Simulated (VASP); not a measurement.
Here is a VASP 6.6.1 calculation.

File INCAR:

```
SYSTEM = Er5Br
PREC = Accurate ; ENCUT = 500
EDIFF = 1E-6 ; ISMEAR = 0
SIGMA = 0.1 ; LREAL = .FALSE.
LASPH = .TRUE. ; NELM = 200
ALGO = Normal ; ISIF = 2
LWAVE = .FALSE. ; LCHARG = .TRUE.
GGA = PE ; LELF = .TRUE.
LVHAR = .TRUE. ; NBANDS = 35
GGA_COMPAT = .FALSE. ; LMAXMIX = 6
```

The input KPOINTS:

```
regular mesh
0
G
  3 3 4
  0 0 0
```

The input POSCAR:

```
Er5Br
1.0
    5.8524816295      0.0000000000      0.0000000000
   -2.9262408148      5.0683977663      0.0000000000
    0.0000000000      0.0000000000      6.2358400753
Er Br
5 1
Direct
    0.3333333333      0.6666666667      0.0000000000
    0.6666666667      0.3333333333      0.0000000000
    0.3333333333      0.6666666667      0.5000000000
    0.6666666667      0.3333333333      0.5000000000
    0.0000000000      0.0000000000      0.5000000000
    0.0000000000      0.0000000000      0.0000000000
```

Potentials or basis: VASP PAW PBE potentials, release 64 (Er_3, Br), 4f in core.

Run with:

```bash
$ cat potpaw_PBE.64/Er_3/POTCAR potpaw_PBE.64/Br/POTCAR > POTCAR
$ mpirun -np 1 vasp_std > vasp.out
```

(1) Estimate the pressure.

(2) Predict the band gap on the k mesh.

Answers

(1) 0.2 GPa.

(2) zero (bands 26 and 27 overlap by 0.50 eV).

Caveat: the k points lie up to 0.41 Å⁻¹ apart; spin-orbit coupling is left out, which moves the levels of the heavy elements; the 4f electrons are frozen in the core, so they carry no moment and show no levels; the run has no spin polarisation.

Time and hardware: the PBE single point behind this (6 atoms in its input) took 86 s on one MPI rank of Intel Xeon Platinum 8375C (Ice Lake). The host was shared, so the time is rough.
